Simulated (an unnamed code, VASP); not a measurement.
**Two plane-wave programs on BN**

Contents of INCAR:

```
PREC     = Accurate       # precision mode
ENCUT    = 520            # plane-wave cutoff, eV
EDIFF    = 1E-6           # SCF threshold, eV
ISMEAR   = 0              # smearing method
SIGMA    = 0.05           # smearing width, eV
LREAL    = False          # projectors in reciprocal space
LASPH    = True           # aspherical terms in the spheres
NELM     = 80             # most SCF steps
ALGO     = Normal         # electronic algorithm
ISIF     = 2              # what is computed and relaxed
LWAVE    = False          # write WAVECAR
LCHARG   = False          # write CHGCAR
NBANDS   = 16             # bands
```

Contents of KPOINTS:

```
regular mesh
0
Gamma
  12 12 4
```

The input POSCAR:

```
BN
1.0
    2.5692771244      0.0000000000      0.0000000000
   -1.2846385622      2.2250592591      0.0000000000
    0.0000000000      0.0000000000      6.2384617857
B N
2 2
Direct
    0.3333333333      0.6666666667      0.2500000000
    0.6666666667      0.3333333333      0.7500000000
    0.3333333333      0.6666666667      0.7500000000
    0.6666666667      0.3333333333      0.2500000000
```

Input for the unnamed code:

```yaml
crystal:
  lattice:
    - [2.5692771244, 0.0, 0.0]
    - [-1.2846385622, 2.2250592591, 0.0]
    - [0.0, 0.0, 6.2384617857]
  atoms:
    - { symbol: B, position: [0.3333333333, 0.6666666667, 0.25] }
    - { symbol: B, position: [0.6666666667, 0.3333333333, 0.75] }
    - { symbol: "N", position: [0.3333333333, 0.6666666667, 0.75] }
    - { symbol: "N", position: [0.6666666667, 0.3333333333, 0.25] }
basis:
  ecutwfc: 520.0
kpoints:
  mp_grid: { grid: [12, 12, 4] }
hamiltonian:
  xc: lda
  pseudopotentials: { kind: paw, paw: { folder: soft_1 } }
scf:
  occupations: { method: gaussian, width: 0.05 }
output:
  forces: true
  stress: true
  eigenvalues: true
```

Alike in both runs: task single point; functional LDA; k mesh 12 × 12 × 4; occupations gaussian, width 0.05 eV; no spin polarisation.

```csv
,VASP,unnamed code
version,VASP 6.6.1,unnamed code
potentials or method,"VASP PAW LDA potentials, release 64 (B, N), cutoff 520 eV","scalar-relativistic, plane waves, PAW"
valence electrons in the cell,16,16
```

|  | VASP | unnamed code | unnamed code less VASP |
| --- | --- | --- | --- |
| gap on the k mesh at the Fermi level (eV) | 3.82 | 3.83 | +0.010 |
| least direct gap on the mesh (eV) | 4.11 | 4.12 | +0.010 |
| pressure (GPa) | -20.9 | -21.5 | -0.53 |
| traceless stress, the component that is largest in VASP (GPa) | 21.83 | 22.53 | +0.699 |

LDA's correlation is that of Perdew and Zunger in VASP and of Perdew and Wang (1992) in the unnamed code.

Run times:

|  | unnamed code | VASP |
| --- | --- | --- |
| wall time | 1.3 s | not given |
| run on | 1 thread | 1 core |
| processor | Intel Xeon 6975P-C (Granite Rapids) | Intel Xeon Platinum 8488C (Sapphire Rapids) |
| launch command | `dft run input.yaml --threads 1 --pin off --max-ram 2048MiB --backend cpu --events-out ev --progress --plain --runs-dir out` | `mpirun -np 1 vasp_std > vasp.out` |

Each run was timed once on a host shared with other jobs, which can slow it. A time includes anything else that the run computed. The unnamed code was a development build. These times show the scale of the cost.
